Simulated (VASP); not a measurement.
# Ti: relaxation of cell and atoms with LDA

Ti:

```xyz
1
Lattice="-1.6410 1.6410 1.6410 1.6410 -1.6410 1.6410 1.6410 1.6410 -1.6410" Properties=species:S:1:pos:R:3 pbc="T T T"
Ti    0.0000    0.0000    0.0000
```

This isn't the form of Ti at room conditions, which is hcp.

| Quantity | Value |
| --- | --- |
| Program | VASP 6.6.1 |
| Task | relaxation of cell and atoms |
| Functional | LDA |
| Potentials or basis | VASP PAW LDA potentials, release 64 (Ti_sv) |
| Cutoff | 500 eV |
| k mesh | 8 × 8 × 8 |
| Occupations | gaussian, width 0.1 eV |
| Spin | no spin polarisation |
| Dipole correction | no |
| Further INCAR settings | ALGO = Normal; EDIFF = 1e-07; IBRION = 2; EDIFFG = -0.05; NSW = 100; ISIF = 3 |

The relaxed volume is 15.89 Å³/atom and the relaxed cell is a = 2.743 Å, b = 2.743 Å, c = 2.743 Å, α = 109.47°, β = 109.47°, γ = 109.47°. The space group after relaxing (to 0.1 Å) is Im-3m (No. 229), the energy gained by relaxing is 66.8 meV/atom and the ionic steps are 3. The pressure after relaxing is -0.1 GPa and the band gap on the k mesh is zero (bands 6 and 7 overlap by 1.65 eV).

The path:
```tsv
step	energy change (eV)	largest force (eV/Å)	pressure (GPa)	volume (Å³)
1	0.0000	0.0000	-11.01	17.68
2	-0.0326	0.0000	10.27	14.75
3	-0.0668	0.0000	-0.09	15.89
```

Final structure:
```xyz
1
Lattice="-1.5837 1.5837 1.5837 1.5837 -1.5837 1.5837 1.5837 1.5837 -1.5837" Properties=species:S:1:pos:R:3 pbc="T T T"
Ti    0.0000    0.0000    0.0000
```

Levels at points of the mesh, in eV from the Fermi level:
```csv
k point,band 2,band 3,band 4,band 5,band 6,band 7,band 8,band 9,band 10
"(0.00, 0.00, 0.00)",-31.77,-31.77,-31.77,-6.03,1.03,1.03,1.03,3.01,3.01
"(0.50, 0.00, 0.00)",-32.69,-32.05,-31.78,-2.66,-0.52,1.56,3.01,3.40,4.77
"(0.50, 0.50, 0.50)",-32.39,-32.39,-32.39,-2.41,-2.41,4.37,4.37,4.37,9.17
```

It took 10 s on 1 thread of Intel(R) Xeon(R) Processor (Emerald Rapids) (shared host), peak memory 0.14 GiB.

LDA usually gives volumes a few per cent too small. Zero-point motion and thermal expansion aren't in these numbers.
